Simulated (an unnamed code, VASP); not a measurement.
**Two plane-wave programs on BN**

The input INCAR:

```
ALGO = Normal ; EDIFF = 1E-6
EDIFFG = -0.01 ; ENCUT = 520
GGA = CA ; IBRION = 2
ISIF = 2 ; ISMEAR = 0
LASPH = T ; LCHARG = F
LREAL = F ; LWAVE = F
NELM = 60 ; NSW = 50
PREC = Accurate ; SIGMA = 0.05
```

KPOINTS

```
k-points
0
Gamma
  12 12 4
```

File POSCAR:

```
BN
1.0
    2.3970292072      0.0000000000      0.0000000000
   -1.1985146036      2.1549757989      0.0000000000
    0.0000000000      0.0000000000      6.2568950294
B N
2 2
Direct
    0.3333333333      0.6666666667      0.2500000000
    0.6666666667      0.3333333333      0.7500000000
    0.3333333333      0.6666666667      0.7500000000
    0.6666666667      0.3333333333      0.2500000000
```

Input for the unnamed code:

```yaml
crystal:
  lattice:
    - [2.3970292072, 0.0, 0.0]
    - [-1.1985146036, 2.1549757989, 0.0]
    - [0.0, 0.0, 6.2568950294]
  atoms:
    - { symbol: B, position: [0.3333333333, 0.6666666667, 0.25] }
    - { symbol: B, position: [0.6666666667, 0.3333333333, 0.75] }
    - { symbol: "N", position: [0.3333333333, 0.6666666667, 0.75] }
    - { symbol: "N", position: [0.6666666667, 0.3333333333, 0.25] }
basis:
  ecutwfc: 520.0
kpoints:
  mp_grid: { grid: [12, 12, 4] }
hamiltonian:
  xc: lda
  pseudopotentials: { kind: paw, paw: { folder: soft_1 } }
scf:
  occupations: { method: gaussian, width: 0.05 }
output:
  forces: true
  stress: true
  eigenvalues: true
relax:
  adjacent_minimum: "off"
  f_tol: 0.01
  max_steps: 30
```

Change from the starting cell: normal strain along x -0.0367, normal strain along z -0.0367.

Alike in both runs: task relaxation of the atoms; functional LDA; k mesh 12 × 12 × 4; occupations gaussian, width 0.05 eV; no spin polarisation.

```csv
,VASP,unnamed code
version,VASP 6.6.1,unnamed code
potentials or method,"VASP PAW LDA potentials, release 64 (B, N)","scalar-relativistic, plane waves, PAW"
plane-wave cutoff (eV),520,520
valence electrons in the cell,16,16
```

|  | VASP | unnamed code | unnamed code less VASP |
| --- | --- | --- | --- |
| gap on the k mesh at the Fermi level, each at its own relaxed structure (eV) | 3.76 | 3.88 | +0.123 |

The unnamed code warns that its potentials were made for another functional, while VASP's fit it. LDA's correlation is that of Perdew and Zunger in VASP and of Perdew and Wang (1992) in the unnamed code. The unnamed code's warnings: stress scf threshold loose.

Cost of the runs:

- unnamed code: 8.2 s of wall time on 1 thread of an Intel Xeon 6975P-C (Granite Rapids), started by `dft run input.yaml --threads 1 --pin off --max-ram 2048MiB --backend cpu --events-out ev --progress --plain --runs-dir out`.

Each run was timed once on a host shared with other jobs, which can slow it. The unnamed code's time covers its whole relaxation, of 4 steps. The unnamed code was a development build. These times show the scale of the cost.
